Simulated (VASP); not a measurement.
# CsCl (Pm-3m) in VASP: a series of runs

The runs below take CsCl through single point, with PBE.

Program: VASP 6.6.1. These are calculated values, not measurements. Logs are shortened: lines on timing, memory, paths and dates and some standing lists are left out, and cuts for length are marked.

**1. The cell of the first run**

It takes space group Pm-3m (No. 221, cubic). Conventional cell: a = 4.123 Å, b = 4.123 Å, c = 4.123 Å, α = 90.00°, β = 90.00°, γ = 90.00°. Within 4.7 Å of Cs (site symmetry m-3m) lie 8 Cl at 3.57 Å and 6 Cs at 4.12 Å. Within 4.7 Å of Cl (site symmetry m-3m) lie 8 Cs at 3.57 Å and 6 Cl at 4.12 Å.

**2. Single point, PBE**

File INCAR:

```
  ALGO = Normal
  EDIFF = 1E-6
  ENCUT = 500
  GGA = PE
  GGA_COMPAT = F
  ISIF = 2
  ISMEAR = 0
  LASPH = T
  LCHARG = F
  LREAL = F
  LWAVE = F
  NBANDS = 15
  NELM = 120
  PREC = Accurate
  SIGMA = 0.02
```

File KPOINTS:

```
k-points
0
Gamma
  6 6 6
```

File POSCAR:

```
CsCl
1.0
    4.1230000000      0.0000000000      0.0000000000
    0.0000000000      4.1230000000      0.0000000000
    0.0000000000      0.0000000000      4.1230000000
Cs Cl
1 1
Direct
    0.0000000000      0.0000000000      0.0000000000
    0.5000000000      0.5000000000      0.5000000000
```

Potentials or basis: VASP PAW PBE potentials, release 64 (Cs_sv, Cl).

Launch:

```
$ cat potpaw_PBE.64/Cs_sv/POTCAR potpaw_PBE.64/Cl/POTCAR > POTCAR
$ mpirun -np 1 vasp_std > vasp.out
```

OUTCAR:

```text
EDIFF = 1E-6
   ENCUT = 500
   GGA = PE
   ISIF = 2
   ISMEAR = 0
   LASPH = T
   LREAL = F
   NELM = 120
   PREC = Accurate

 ion  position               nearest neighbor table
   1  0.000  0.000  0.000-
   2  0.500  0.500  0.500-

  LATTYP: Found a simple cubic cell.
 ALAT       =     4.1230000000

  Lattice vectors:

 A1 = (   4.1230000000,   0.0000000000,   0.0000000000)
 A2 = (   0.0000000000,   4.1230000000,   0.0000000000)
 A3 = (   0.0000000000,   0.0000000000,   4.1230000000)

Analysis of symmetry for initial positions (statically):
=====================================================================
 Subroutine PRICEL returns:
 Original cell was already a primitive cell.

 Routine SETGRP: Setting up the symmetry group for a
 simple cubic supercell.

 Subroutine GETGRP returns: Found 48 space group operations
[... 9 lines left out ...]

 Routine SETGRP: Setting up the symmetry group for a
 simple cubic supercell.

 Subroutine GETGRP returns: Found 48 space group operations
[... 11 lines left out ...]
                                     Primitive cell

  volume of cell :      70.0874

  direct lattice vectors                    reciprocal lattice vectors
     4.123000000  0.000000000  0.000000000     0.242541838  0.000000000  0.000000000
     0.000000000  4.123000000  0.000000000     0.000000000  0.242541838  0.000000000
     0.000000000  0.000000000  4.123000000     0.000000000  0.000000000  0.242541838

  length of vectors
     4.123000000  4.123000000  4.123000000     0.242541838  0.242541838  0.242541838

  position of ions in fractional coordinates (direct lattice)
     0.000000000  0.000000000  0.000000000
     0.500000000  0.500000000  0.500000000

  ion indices of the primitive-cell ions
   primitive index   ion index
                 1           1
                 2           2

----------------------------------------------------------------------------------------

 KPOINTS: k-points

Automatic generation of k-mesh.
 Grid dimensions read from file:
 generate k-points for:    6    6    6

 Generating k-lattice:

  Cartesian coordinates                     Fractional coordinates (reciprocal lattice)
     0.040423640  0.000000000  0.000000000     0.166666667  0.000000000  0.000000000
     0.000000000  0.040423640  0.000000000     0.000000000  0.166666667  0.000000000
     0.000000000  0.000000000  0.040423640     0.000000000  0.000000000  0.166666667

  Length of vectors
     0.040423640  0.040423640  0.040423640

  Shift w.r.t. Gamma in fractional coordinates (k-lattice)
     0.000000000  0.000000000  0.000000000

 Subroutine IBZKPT returns following result:
 ===========================================

 Found     20 irreducible k-points:

 Following reciprocal coordinates:
            Coordinates               Weight
  0.000000  0.000000  0.000000      1.000000
  0.166667  0.000000  0.000000      6.000000
  0.333333  0.000000  0.000000      6.000000
  0.500000  0.000000  0.000000      3.000000
  0.166667  0.166667  0.000000     12.000000
  0.333333  0.166667  0.000000     24.000000
[... 12 lines left out ...]
  0.500000  0.500000  0.333333      6.000000
  0.500000  0.500000  0.500000      1.000000
   k-points           NKPTS =     20   k-points in BZ     NKDIM =     20   number of bands    NBANDS=     15
   number of dos      NEDOS =    301   number of ions     NIONS =      2
   total plane-waves  NPLWV =  27000
   dimension x,y,z NGX =    30 NGY =   30 NGZ =   30
   dimension x,y,z NGXF=    60 NGYF=   60 NGZF=   60
   ions per type =               1   1
   NGX,Y,Z   is equivalent  to a cutoff of  12.10, 12.10, 12.10 a.u.
   NGXF,Y,Z  is equivalent  to a cutoff of  24.19, 24.19, 24.19 a.u.
 SYSTEM =  unknown system
   PREC   = accura    normal or accurate (medium, high low for compatibility)
   ISTART =      0    job   : 0-new  1-cont  2-samecut
   ICHARG =      2    charge: 1-file 2-atom 10-const
   ISPIN  =      1    spin polarized calculation?
   LNONCOLLINEAR =      F non collinear calculations
   LSORBIT =      F    spin-orbit coupling
   LASPH  =      T    aspherical Exc in radial PAW
   ENCUT  =  500.0 eV  36.75 Ry    6.06 a.u.   7.52  7.52  7.52*2*pi/ulx,y,z
   NELM   =    120;   NELMIN=  2; NELMDL= -5     # of ELM steps
   EDIFF  = 0.1E-05   stopping-criterion for ELM
   LREAL  =      F    real-space projection
   EDIFFG = 0.1E-04   stopping-criterion for IOM
   NSW    =      0    number of steps for IOM
   IBRION =     -1    ionic relax: 0-MD 1-quasi-New 2-CG
   NFREE  =      0    steps in history (QN), initial steepest desc. (CG)
   ISIF   =      2    stress and relaxation
   ISYM   =      2    0-nonsym 1-usesym 2-fastsym
   POTIM  = 0.5000    time-step for ionic-motion
   TEBEG  =    0.0;   TEEND  =   0.0 temperature during run
   PSTRESS=    0.0 pullay stress
   NELECT =      16.0000    total number of electrons
   NUPDOWN=      -1.0000    fix difference up-down
   EMIN   =  10.00;   EMAX   =-10.00  energy-range for DOS
   EFERMI =   0.00;   METHOD = LEGACY
   ISMEAR =     0;   SIGMA  =   0.02  broadening in eV -4-tet -1-fermi 0-gaus
   EFERMI_NEDOS =   21; number of points for ismear=-14 and -15
   IALGO  =     38    algorithm
   IMIX   =      4    mixing-type and parameters
     AMIX     =   0.40;   BMIX     =  1.00
     AMIX_MAG =   1.60;   BMIX_MAG =  1.00
  volume/ion in A,a.u.               =      35.04       236.49
  Fermi-wavevector in a.u.,A,eV,Ry     =   1.000541  1.890748 13.620547  1.001082
  Thomas-Fermi vector in A             =   2.132904
   LORBIT       =      0    0 simple, 1 ext, 2 COOP (PROOUT), +10 PAW based schemes
   GGA     = PE    functional components
   LHFCALC =     F    Hartree Fock is set to
   AEXX    =    0.0000 exact exchange contribution
   IVDW    =     0    specifies the selected vdW correction
   LEPSILON=     F    determine dielectric tensor
   LRPA    =     F    only Hartree local field effects (RPA)
 non-spin polarized calculation
 Gauss-broadening in eV      SIGMA  =   0.02
  energy-cutoff  :      500.00
  volume of cell :       70.09
 maximum number of plane-waves:      1800
   NGX = 15   NGY = 15   NGZ = 15

 number of electron      16.0000001 magnetization

 Free energy of the ion-electron system (eV)
  ---------------------------------------------------
  ext. energy  EPLUGINS =         0.00000000
  ---------------------------------------------------
  free energy    TOTEN  =        -6.52690958 eV

  energy without entropy =       -6.52690958  energy(sigma->0) =       -6.52690958

 E-fermi :  -0.2024     XC(G=0):  -8.2571

 val. band max:       -0.3163705883   @ k =   0.0000   0.0000   0.0000
 cond. band min:       4.9441782650   @ k =   0.0000   0.0000   0.0000
 fundamental gap:      5.2605488534
 Fermi energy:        -0.2023868559

 k-point     1 :       0.0000    0.0000    0.0000
  band No.  band energies     occupation
      1     -19.6984      2.00000
      2     -12.4943      2.00000
      3      -6.1855      2.00000
      4      -6.1855      2.00000
      5      -6.1855      2.00000
      6      -0.3164      2.00000
      7      -0.3164      2.00000
      8      -0.3164      2.00000
      9       4.9442      0.00000
     10       5.0781      0.00000
     11       5.0781      0.00000
     12       9.7113      0.00000
     13       9.7113      0.00000
     14       9.7113      0.00000
     15      12.8906      0.00000

 k-point     2 :       0.1667    0.0000    0.0000
  band No.  band energies     occupation
      1     -19.6782      2.00000
      2     -12.5042      2.00000
      3      -6.3330      2.00000
      4      -6.1511      2.00000
      5      -6.1511      2.00000
      6      -0.6632      2.00000
      7      -0.3732      2.00000
      8      -0.3732      2.00000
      9       5.2627      0.00000
     10       5.5423      0.00000
     11       5.7569      0.00000
     12       9.4980      0.00000
     13       9.4980      0.00000
     14       9.8682      0.00000
     15      11.4518      0.00000

 k-point     3 :       0.3333    0.0000    0.0000
  band No.  band energies     occupation
      1     -19.6372      2.00000
      2     -12.5270      2.00000
      3      -6.5961      2.00000
      4      -6.0803      2.00000
      5      -6.0803      2.00000
      6      -1.2360      2.00000
      7      -0.4917      2.00000
      8      -0.4917      2.00000
      9       5.7427      0.00000
     10       6.6653      0.00000
     11       7.4581      0.00000
     12       9.2442      0.00000
     13       9.2442      0.00000
     14       9.7404      0.00000
     15      10.2587      0.00000

 k-point     4 :       0.5000    0.0000    0.0000
  band No.  band energies     occupation
      1     -19.6164      2.00000
      2     -12.5400      2.00000
      3      -6.7139      2.00000
      4      -6.0436      2.00000
      5      -6.0436      2.00000
      6      -1.4837      2.00000
      7      -0.5534      2.00000
      8      -0.5534      2.00000
      9       6.0965      0.00000
     10       7.2931      0.00000
     11       8.5711      0.00000
     12       8.9561      0.00000
     13       9.1879      0.00000
     14       9.1879      0.00000
     15      10.5217      0.00000

 k-point     5 :       0.1667    0.1667    0.0000
  band No.  band energies     occupation
      1     -19.6587      2.00000
      2     -12.5040      2.00000
      3      -6.3964      2.00000
      4      -6.2496      2.00000
      5      -6.1198      2.00000
      6      -0.8130      2.00000
      7      -0.4568      2.00000
      8      -0.4047      2.00000
      9       5.6047      0.00000
     10       6.0257      0.00000
     11       6.1195      0.00000
     12       9.0033      0.00000
     13       9.1259      0.00000
     14      10.0861      0.00000
     15      11.8245      0.00000

 k-point     6 :       0.3333    0.1667    0.0000
  band No.  band energies     occupation
      1     -19.6192      2.00000
      2     -12.5058      2.00000
      3      -6.6474      2.00000
      4      -6.2923      2.00000
      5      -6.0553      2.00000
      6      -1.1328      2.00000
      7      -0.5618      2.00000
      8      -0.4732      2.00000
      9       6.0179      0.00000
     10       6.7505      0.00000
     11       7.4290      0.00000
     12       8.6666      0.00000
     13       8.9910      0.00000
     14       9.6758      0.00000
     15      10.7056      0.00000

 k-point     7 :       0.5000    0.1667    0.0000
  band No.  band energies     occupation
      1     -19.5991      2.00000
      2     -12.5081      2.00000
      3      -6.7719      2.00000
      4      -6.3025      2.00000
      5      -6.0221      2.00000
      6      -1.2750      2.00000
      7      -0.6161      2.00000
      8      -0.5101      2.00000
      9       6.2452      0.00000
     10       7.2837      0.00000
     11       7.5523      0.00000
[... 154 lines left out ...]
      4      -6.9000      2.00000
      5      -6.1628      2.00000
      6      -0.9116      2.00000
      7      -0.9116      2.00000
      8      -0.6773      2.00000
      9       6.3093      0.00000
     10       6.4189      0.00000
     11       7.7395      0.00000
     12       7.7395      0.00000
     13      11.3168      0.00000
     14      11.3168      0.00000
     15      11.9627      0.00000

 k-point    17 :       0.3333    0.3333    0.3333
  band No.  band energies     occupation
      1     -19.5316      2.00000
      2     -12.3953      2.00000
      3      -6.6393      2.00000
      4      -6.6198      2.00000
      5      -6.6198      2.00000
      6      -1.0781      2.00000
      7      -1.0781      2.00000
      8      -0.8267      2.00000
      9       7.0529      0.00000
     10       7.9955      0.00000
     11       7.9955      0.00000
     12       8.6695      0.00000
     13       8.6695      0.00000
     14       8.8444      0.00000
     15      13.2017      0.00000

 k-point    18 :       0.5000    0.3333    0.3333
  band No.  band energies     occupation
      1     -19.5143      2.00000
      2     -12.3721      2.00000
      3      -6.8084      2.00000
      4      -6.6328      2.00000
      5      -6.5622      2.00000
      6      -1.2187      2.00000
      7      -1.1482      2.00000
      8      -0.9122      2.00000
      9       7.1312      0.00000
     10       7.6892      0.00000
     11       8.1025      0.00000
     12       8.5752      0.00000
     13       9.1034      0.00000
     14      10.5181      0.00000
     15      12.3828      0.00000

 k-point    19 :       0.5000    0.5000    0.3333
  band No.  band energies     occupation
      1     -19.4974      2.00000
      2     -12.3481      2.00000
      3      -6.7808      2.00000
      4      -6.7808      2.00000
      5      -6.5419      2.00000
      6      -1.2459      2.00000
      7      -1.2459      2.00000
      8      -1.1895      2.00000
      9       7.5212      0.00000
     10       7.9820      0.00000
     11       7.9820      0.00000
     12       8.4246      0.00000
     13      10.6185      0.00000
     14      10.6185      0.00000
     15      12.0722      0.00000

 k-point    20 :       0.5000    0.5000    0.5000
  band No.  band energies     occupation
      1     -19.4808      2.00000
      2     -12.3276      2.00000
      3      -6.7172      2.00000
      4      -6.7172      2.00000
      5      -6.7172      2.00000
      6      -1.4125      2.00000
      7      -1.4125      2.00000
      8      -1.4125      2.00000
      9       8.1784      0.00000
     10       8.1784      0.00000
     11       8.1784      0.00000
     12      10.2121      0.00000
     13      10.2121      0.00000
     14      10.2121      0.00000
     15      12.1297      0.00000

------------------------ aborting loop because EDIFF is reached ----------------------------------------

  FORCE on cell =-STRESS in cart. coord.  units (eV):
  Direction    XX          YY          ZZ          XY          YZ          ZX
  --------------------------------------------------------------------------------------
  -------------------------------------------------------------------------------------
  Total        0.4469243      0.4469243      0.4469243     -0.0000000      0.0000000     -0.0000000
  in kB       10.2165563     10.2165563     10.2165563     -0.0000000      0.0000000     -0.0000000
  external PRESSURE =      10.2165563 kB  Pullay stress =       0.0000000 kB

 VOLUME and BASIS-vectors are now :
 -----------------------------------------------------------------------------
  energy-cutoff  :      500.00
  volume of cell :       70.09
      direct lattice vectors                 reciprocal lattice vectors
     4.123000000  0.000000000  0.000000000     0.242541838  0.000000000  0.000000000
     0.000000000  4.123000000  0.000000000     0.000000000  0.242541838  0.000000000
     0.000000000  0.000000000  4.123000000     0.000000000  0.000000000  0.242541838

 POSITION                                       TOTAL-FORCE (eV/Angst)
 -----------------------------------------------------------------------------------
      0.00000      0.00000      0.00000         0.000000      0.000000      0.000000
      2.06150      2.06150      2.06150         0.000000      0.000000      0.000000
 -----------------------------------------------------------------------------------
    total drift:                                0.000000      0.000000     -0.000000

  FREE ENERGIE OF THE ION-ELECTRON SYSTEM (eV)
  ---------------------------------------------------
  free  energy   TOTEN  =        -6.5269095815 eV

  energy  without entropy=       -6.5269095815  energy(sigma->0) =       -6.52690958
```

Run time: 13 s. Hardware: 1 thread of Intel Xeon Platinum 8488C (Sapphire Rapids), shared host; peak memory 0.17 GiB.

What came out:

```
Free energy            : -6.5269 eV
Pressure               : 1.0 GPa
Band gap on the k mesh : 5.26 eV, direct
```

Caveat: spin-orbit coupling is left out, which moves the levels of the heavy elements. A k mesh can miss the band edges.

[end of part 1 of 2]
